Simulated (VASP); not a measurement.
# Ta2Si in VASP: single point with PBEsol

Aim: the single point of Ta2Si with PBEsol.

All numbers are computed with VASP 6.6.1; they aren't measurements. Logs are shortened: lines on timing, memory, paths and dates and some standing lists are left out, and cuts for length are marked.

### Step 1. The cell of the first run

The cell holds a slab with vacuum, 18 atoms: a = 5.018 Å, b = 5.018 Å, c = 26.346 Å, α = 90.00°, β = 90.00°, γ = 75.39°.

### Step 2. Single point, PBEsol

File INCAR:

```
PREC = Accurate
ENCUT = 400
EDIFF = 1E-6
ISMEAR = 0
SIGMA = 0.1
LREAL = F
LASPH = T
NELM = 120
ALGO = Normal
ISIF = 2
LWAVE = F
LCHARG = F
LDIPOL = T
IDIPOL = 3
DIPOL = 0.5 0.5 0.494
GGA = PS
NBANDS = 93
GGA_COMPAT = F
NELMDL = -8
```

File KPOINTS:

```
Automatic mesh
0
Gamma
  7 7 1
```

File POSCAR:

```
Ta2Si
1.0
    5.0179442176      0.0000000000      0.0000000000
    1.2654370604      4.8557628873      0.0000000000
    0.0000000000      0.0000000000     26.3456033429
Si Ta
6 12
Direct
    0.6996842428      0.6737447651      0.2835198071
    0.4745861011      0.5073643879      0.3540970893
    0.2927225152      0.2975998000      0.4332494432
    0.0955106575      0.0926937266      0.5063676745
    0.8832730662      0.8981584637      0.5807536291
    0.6797375330      0.7108023255      0.6603685519
    0.8414981705      0.1322828652      0.3093482651
    0.3594505688      0.0346051579      0.3479240072
    0.9526054968      0.6352205609      0.3712708147
    0.8213251403      0.1601735561      0.4191106981
    0.4407674450      0.7576071306      0.4450185786
    0.9558432338      0.6299840884      0.4938345290
    0.5583812726      0.2351921211      0.5199327755
    0.4248317732      0.7515307423      0.5683378057
    0.0344943530      0.3642782018      0.5932928703
    0.5579412732      0.2462328112      0.6443352555
    0.1530433954      0.8256779053      0.6644878745
    0.0655497744      0.3380974027      0.6986665594
```

Potentials or basis: VASP PAW PBE potentials, release 64 (Si, Ta_pv).

Started as:

```bash
> cat potpaw_PBE.64/Si/POTCAR potpaw_PBE.64/Ta_pv/POTCAR > POTCAR
> mpirun -np 1 vasp_std > vasp.out
```

OUTCAR:

```text
PREC = Accurate
   ENCUT = 400
   EDIFF = 1E-6
   ISMEAR = 0
   LREAL = F
   LASPH = T
   NELM = 120
   ISIF = 2
   GGA = PS
   NELMDL = -8

 ion  position               nearest neighbor table
   1  0.700  0.674  0.284-   2 2.43   9 2.62   7 2.66   7 2.72   8 2.74
   2  0.475  0.507  0.354-   1 2.43   7 2.56   8 2.57   9 2.57   8 2.58   3 2.60   9 2.67  11 2.69
                            10 2.73
   3  0.293  0.298  0.433-   4 2.50   8 2.59  10 2.59  12 2.60   2 2.60  11 2.62  13 2.62  11 2.64
                             9 2.64  10 2.65
   4  0.096  0.093  0.506-   3 2.50   5 2.54  12 2.61  13 2.62  14 2.63  12 2.63  13 2.63  11 2.64
                            15 2.64  10 2.66
   5  0.883  0.898  0.581-   4 2.54  17 2.57  13 2.59  14 2.61   6 2.61  15 2.61  12 2.63  14 2.65
                            15 2.66  16 2.66
   6  0.680  0.711  0.660-  18 2.54  17 2.56  17 2.58  16 2.59   5 2.61  16 2.63  14 2.72  15 2.78

   7  0.841  0.132  0.309-   2 2.56   1 2.66   1 2.72   8 2.72   8 2.78  10 2.90   9 2.91   9 3.17

   8  0.359  0.035  0.348-   2 2.57   2 2.58   3 2.59   7 2.72   1 2.74   7 2.78  11 2.89  10 3.17
                             9 3.20  10 3.22   9 3.24   9 3.26
   9  0.953  0.635  0.371-   2 2.57   1 2.62   3 2.64   2 2.67  10 2.84   7 2.91  10 2.91  11 3.15
                             7 3.17   8 3.20  12 3.23   8 3.24   8 3.26  11 3.30
  10  0.821  0.160  0.419-   3 2.59   3 2.65   4 2.66   2 2.73   9 2.84   7 2.90   9 2.91  13 2.95
                             8 3.17  11 3.18  11 3.20   8 3.22  12 3.24  12 3.27  11 3.32
  11  0.441  0.758  0.445-   3 2.62   4 2.64   3 2.64   2 2.69  12 2.81   8 2.89  12 2.96   9 3.15
                            10 3.18  10 3.20  13 3.21  14 3.25  13 3.27   9 3.30  10 3.32
  12  0.956  0.630  0.494-   3 2.60   4 2.61   4 2.63   5 2.63  11 2.81  15 2.92  11 2.96  13 3.22
                             9 3.23  14 3.24  10 3.24  14 3.24  13 3.24  13 3.26  10 3.27
  13  0.558  0.235  0.520-   5 2.59   4 2.62   3 2.62   4 2.63  14 2.81  10 2.95  14 2.96  15 3.19
                            11 3.21  12 3.22  12 3.24  12 3.26  15 3.26  11 3.27  16 3.28
  14  0.425  0.752  0.568-   5 2.61   4 2.63   5 2.65   6 2.72  13 2.81  17 2.86  13 2.96  15 3.16
                            16 3.17  12 3.24  12 3.24  11 3.25  15 3.25  15 3.27  16 3.38
  15  0.034  0.364  0.593-   5 2.61   4 2.64   5 2.66  18 2.78   6 2.78  16 2.88  12 2.92  16 2.93
                            17 3.15  14 3.16  13 3.19  17 3.22  14 3.25  13 3.26  14 3.27
  16  0.558  0.246  0.644-   6 2.59   6 2.63   5 2.66  18 2.79  15 2.88  15 2.93  18 3.06  17 3.14
                            14 3.17  17 3.24  13 3.28  17 3.32  14 3.38
  17  0.153  0.826  0.664-   6 2.56   5 2.57   6 2.58  18 2.65  18 2.74  14 2.86  16 3.14  15 3.15
                            15 3.22  16 3.24  16 3.32
  18  0.066  0.338  0.699-   6 2.54  17 2.65  17 2.74  15 2.78  16 2.79  16 3.06

  LATTYP: Found a base centered orthorhombic cell.
 ALAT       =     6.1367534725
 B/A-ratio  =     1.2940049636
 C/A-ratio  =     4.2930848470

  Lattice vectors:

 A1 = (  -1.2654370604,  -4.8557628873,   0.0000000000)
 A2 = (   5.0179442176,   0.0000000000,   0.0000000000)
 A3 = (   0.0000000000,   0.0000000000,  26.3456033429)

Analysis of symmetry for initial positions (statically):
=====================================================================
 Subroutine PRICEL returns:
 Original cell was already a primitive cell.

 Routine SETGRP: Setting up the symmetry group for a
 base centered orthorhombic supercell.

 Subroutine GETGRP returns: Found  1 space group operations
 (whereof  1 operations were pure point group operations)
 out of a pool of  8 trial point group operations.

The static configuration has the point symmetry C_1 .

Analysis of symmetry for dynamics (positions and initial velocities):
=====================================================================
 Subroutine PRICEL returns:
 Original cell was already a primitive cell.

 Routine SETGRP: Setting up the symmetry group for a
 base centered orthorhombic supercell.

 Subroutine GETGRP returns: Found  1 space group operations
 (whereof  1 operations were pure point group operations)
 out of a pool of  8 trial point group operations.

The dynamic configuration has the point symmetry C_1 .

 Subroutine INISYM returns: Found  1 space group operations
 (whereof  1 operations are pure point group operations),
 and found     1 'primitive' translations

----------------------------------------------------------------------------------------

                                     Primitive cell

  volume of cell :     641.9356

  direct lattice vectors                    reciprocal lattice vectors
     5.017944218  0.000000000  0.000000000     0.199284798 -0.051934655  0.000000000
     1.265437060  4.855762887  0.000000000     0.000000000  0.205940863  0.000000000
     0.000000000  0.000000000 26.345603343     0.000000000  0.000000000  0.037956997

  length of vectors
     5.017944218  5.017944218 26.345603343     0.205940863  0.205940863  0.037956997

  position of ions in fractional coordinates (direct lattice)
     0.699684243  0.673744765  0.283519807
     0.474586101  0.507364388  0.354097089
     0.292722515  0.297599800  0.433249443
     0.095510658  0.092693727  0.506367674
     0.883273066  0.898158464  0.580753629
     0.679737533  0.710802325  0.660368552
[... 10 lines left out ...]
     0.153043395  0.825677905  0.664487874
     0.065549774  0.338097403  0.698666559

  ion indices of the primitive-cell ions
   primitive index   ion index
                 1           1
                 2           2
                 3           3
                 4           4
                 5           5
                 6           6
[... 10 lines left out ...]
                17          17
                18          18

----------------------------------------------------------------------------------------

 KPOINTS: Automatic mesh

Automatic generation of k-mesh.
 Grid dimensions read from file:
 generate k-points for:    7    7    1

 Generating k-lattice:

  Cartesian coordinates                     Fractional coordinates (reciprocal lattice)
     0.028469257 -0.007419236  0.000000000     0.142857143  0.000000000  0.000000000
     0.000000000  0.029420123  0.000000000     0.000000000  0.142857143  0.000000000
     0.000000000  0.000000000  0.037956997     0.000000000  0.000000000  1.000000000

  Length of vectors
     0.029420123  0.029420123  0.037956997

  Shift w.r.t. Gamma in fractional coordinates (k-lattice)
     0.000000000  0.000000000  0.000000000

 Subroutine IBZKPT returns following result:
 ===========================================

 Found     25 irreducible k-points:

 Following reciprocal coordinates:
            Coordinates               Weight
  0.000000  0.000000  0.000000      1.000000
  0.142857  0.000000  0.000000      2.000000
  0.000000 -0.142857  0.000000      2.000000
  0.285714  0.000000  0.000000      2.000000
  0.000000 -0.285714  0.000000      2.000000
  0.428571  0.000000  0.000000      2.000000
[... 16 lines left out ...]
 -0.285714  0.285714  0.000000      2.000000
  0.428571  0.428571  0.000000      2.000000
   k-points           NKPTS =     25   k-points in BZ     NKDIM =     25   number of bands    NBANDS=     93
   number of dos      NEDOS =    301   number of ions     NIONS =     18
   total plane-waves  NPLWV = 233280
   dimension x,y,z NGX =    36 NGY =   36 NGZ =  180
   dimension x,y,z NGXF=    72 NGYF=   72 NGZF=  360
   ions per type =               6  12
   NGX,Y,Z   is equivalent  to a cutoff of  11.93, 11.93, 11.36 a.u.
   NGXF,Y,Z  is equivalent  to a cutoff of  23.85, 23.85, 22.72 a.u.
 SYSTEM =  unknown system
   PREC   = accura    normal or accurate (medium, high low for compatibility)
   ISTART =      0    job   : 0-new  1-cont  2-samecut
   ICHARG =      2    charge: 1-file 2-atom 10-const
   ISPIN  =      1    spin polarized calculation?
   LNONCOLLINEAR =      F non collinear calculations
   LSORBIT =      F    spin-orbit coupling
   LASPH  =      T    aspherical Exc in radial PAW
   ENCUT  =  400.0 eV  29.40 Ry    5.42 a.u.   8.18  8.18 42.96*2*pi/ulx,y,z
   NELM   =    120;   NELMIN=  2; NELMDL= -8     # of ELM steps
   EDIFF  = 0.1E-05   stopping-criterion for ELM
   LREAL  =      F    real-space projection
   EDIFFG = 0.1E-04   stopping-criterion for IOM
   NSW    =      0    number of steps for IOM
   IBRION =     -1    ionic relax: 0-MD 1-quasi-New 2-CG
   NFREE  =      0    steps in history (QN), initial steepest desc. (CG)
   ISIF   =      2    stress and relaxation
   ISYM   =      2    0-nonsym 1-usesym 2-fastsym
   POTIM  = 0.5000    time-step for ionic-motion
   TEBEG  =    0.0;   TEEND  =   0.0 temperature during run
   PSTRESS=    0.0 pullay stress
   NELECT =     156.0000    total number of electrons
   NUPDOWN=      -1.0000    fix difference up-down
   EMIN   =  10.00;   EMAX   =-10.00  energy-range for DOS
   EFERMI =   0.00;   METHOD = LEGACY
   ISMEAR =     0;   SIGMA  =   0.10  broadening in eV -4-tet -1-fermi 0-gaus
   EFERMI_NEDOS =   21; number of points for ismear=-14 and -15
   IALGO  =     38    algorithm
   IMIX   =      4    mixing-type and parameters
     AMIX     =   0.40;   BMIX     =  1.00
     AMIX_MAG =   1.60;   BMIX_MAG =  1.00
  volume/ion in A,a.u.               =      35.66       240.67
  Fermi-wavevector in a.u.,A,eV,Ry     =   1.021612  1.930566 14.200272  1.043691
  Thomas-Fermi vector in A             =   2.155246
   LORBIT       =      0    0 simple, 1 ext, 2 COOP (PROOUT), +10 PAW based schemes
   GGA     = PS    functional components
   LHFCALC =     F    Hartree Fock is set to
   AEXX    =    0.0000 exact exchange contribution
   IVDW    =     0    specifies the selected vdW correction
   LEPSILON=     F    determine dielectric tensor
   LRPA    =     F    only Hartree local field effects (RPA)
 non-spin polarized calculation
 Gauss-broadening in eV      SIGMA  =   0.10
  energy-cutoff  :      400.00
  volume of cell :      641.94
 maximum number of plane-waves:     11698
 NGX is ok and might be reduce to    36

 dipolmoment           0.000000      0.000000      0.004770 electrons x Angstroem

 number of electron     155.9999994 magnetization

 dipolmoment           0.000000      0.000000     -0.130276 electrons x Angstroem

 Free energy of the ion-electron system (eV)
  ---------------------------------------------------
  ext. energy  EPLUGINS =         0.00000000
  ---------------------------------------------------
  free energy    TOTEN  =      -186.32738649 eV

  energy without entropy =     -186.27197516  energy(sigma->0) =     -186.29968083

 E-fermi :   1.1141     XC(G=0):  -6.4283

 val. band max:        1.1135663204   @ k =  -0.1429   0.2857   0.0000
 cond. band min:       1.1180366270   @ k =  -0.2857   0.4286   0.0000
 fundamental gap:      0.0044703066
 Fermi energy:         1.1140692789

 k-point     1 :       0.0000    0.0000    0.0000
  band No.  band energies     occupation
      1     -33.5901      2.00000
      2     -33.5128      2.00000
      3     -33.4672      2.00000
      4     -33.4498      2.00000
      5     -33.4275      2.00000
      6     -33.3863      2.00000
[... 82 lines left out ...]
     89       2.6684      0.00000
     90       2.8034      0.00000

 k-point     2 :       0.1429    0.0000    0.0000
  band No.  band energies     occupation
      1     -33.5890      2.00000
      2     -33.5123      2.00000
      3     -33.5003      2.00000
      4     -33.4279      2.00000
      5     -33.4045      2.00000
      6     -33.3701      2.00000
[... 2128 lines left out ...]
     89       2.5667      0.00000
     90       2.7947      0.00000

 [... further k-points ...]

 [bands above 90 left out]

------------------------ aborting loop because EDIFF is reached ----------------------------------------

 vacuum level on the upper side and lower side of the slab       (xc-potential included)        -0.554         0.377

  FORCE on cell =-STRESS in cart. coord.  units (eV):
  Direction    XX          YY          ZZ          XY          YZ          ZX
  --------------------------------------------------------------------------------------
  -------------------------------------------------------------------------------------
  Total       -2.6634527     -6.7607014      0.2403003     -0.7424354      0.0235519      0.0188883
  in kB       -6.6475883    -16.8737220      0.5997544     -1.8530102      0.0587822      0.0471425
  external PRESSURE =      -7.6405186 kB  Pullay stress =       0.0000000 kB

 VOLUME and BASIS-vectors are now :
 -----------------------------------------------------------------------------
  energy-cutoff  :      400.00
  volume of cell :      641.94
      direct lattice vectors                 reciprocal lattice vectors
     5.017944218  0.000000000  0.000000000     0.199284798 -0.051934655  0.000000000
     1.265437060  4.855762887  0.000000000     0.000000000  0.205940863  0.000000000
     0.000000000  0.000000000 26.345603343     0.000000000  0.000000000  0.037956997

 POSITION                                       TOTAL-FORCE (eV/Angst)
 -----------------------------------------------------------------------------------
      4.36356      3.27154      7.46950        -0.004369     -0.000280     -0.020434
      3.02348      2.46364      9.32890        -0.003256      0.002721     -0.013448
      1.84546      1.44507     11.41422        -0.001490      0.002915      0.002095
      0.59657      0.45010     13.34056        -0.001967      0.000374     -0.004168
      5.56878      4.36124     15.30030        -0.005800      0.002698      0.000536
      4.31036      3.45149     17.39781         0.002545      0.004619      0.006225
[... 10 lines left out ...]
      1.81281      4.00930     17.50633         0.001239     -0.006862      0.010650
      0.75677      1.64172     18.40679         0.003157      0.003344      0.011536
 -----------------------------------------------------------------------------------
    total drift:                                0.000502     -0.000745     -0.000043

  FREE ENERGIE OF THE ION-ELECTRON SYSTEM (eV)
  ---------------------------------------------------
  free  energy   TOTEN  =      -186.3273864931 eV

  energy  without entropy=     -186.2719751570  energy(sigma->0) =     -186.29968083

 vacuum level on the upper side and lower side of the slab         4.609         5.573
```

Wall time 67 min (1 thread of Oxide Virtual Turin-like, shared host); peak memory 0.91 GiB.

Results:

```yaml
Free_energy: -186.3274 eV
Largest_force: 0.021 eV/Å
Band_gap_on_the_k_mesh: zero (bands 78 and 79 overlap by 0.12 eV)
```

Forces in eV/Å, atoms in the order of the input:
```
Si  -0.004  0.000 -0.020
Si  -0.003  0.003 -0.013
Si  -0.001  0.003  0.002
Si  -0.002  0.000 -0.004
Si  -0.006  0.003  0.001
Si   0.003  0.005  0.006
Ta   0.005 -0.010 -0.002
Ta   0.000 -0.001 -0.005
Ta   0.001  0.010  0.002
Ta   0.000 -0.003 -0.011
Ta   0.005 -0.004  0.000
Ta  -0.008  0.000 -0.002
Ta   0.006  0.005  0.004
Ta   0.003 -0.007  0.001
Ta   0.005 -0.001  0.015
Ta  -0.007  0.001  0.006
Ta   0.001 -0.007  0.011
Ta   0.003  0.003  0.012
```

Caveat: the PAW data sets were made with another functional, which shifts forces and pressure a little; spin-orbit coupling is left out, which moves the levels of the heavy elements.
